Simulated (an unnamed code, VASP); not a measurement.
LiSc2: VASP beside the unnamed code

```
CELL_PARAMETERS angstrom
3.26310 0.00000 0.00000
-1.63155 2.82593 0.00000
0.00000 0.00000 15.43306
ATOMIC_POSITIONS crystal
Li 0.33333 0.66667 0.25000
Li 0.66667 0.33333 0.75000
Sc 0.33333 0.66667 0.58121
Sc 0.66667 0.33333 0.08121
Sc 0.33333 0.66667 0.91879
Sc 0.66667 0.33333 0.41879
```

Alike in both runs: functional PBE; k mesh 6 × 6 × 2; occupations gaussian, width 0.1 eV; no spin polarisation.

The unnamed code relaxed the structure, and its values are those at the end. VASP's run is a single point on that final structure, the one shown.

|  | VASP | unnamed code |
| --- | --- | --- |
| version | VASP 6.6.1 | unnamed code |
| potentials or method | VASP PAW PBE potentials, release 64 (Li_sv, Sc_sv) | scalar-relativistic, plane waves, PAW |
| plane-wave cutoff (eV) | 520 | 420 |
| valence electrons in the cell | 50 | 50 |

```tsv
	VASP	unnamed code	unnamed code less VASP
gap on the k mesh at the Fermi level (eV)	none	none	-
rms of the force components (eV/Å)	0.006	0.002	-0.0039
```

A gap of «none» marks a metal or a gap that the smearing closes.

The k mesh is coarse, so the values compare programs but aren't converged. Noted on VASP's run: the cutoff is under 1.25 times that of the potentials, so the pressure is a little rough.

How long it took:

- unnamed code: 47 s of wall time on 1 thread of an Arm Neoverse V1, started by `dft run input.yaml --threads 1 --pin off --max-ram 2560MiB --backend cpu --events-out ev --progress --plain --runs-dir out`.

Each run was timed once on a shared host, so it is rough. The unnamed code's time covers its whole relaxation, of 12 steps. The unnamed code was a development build.
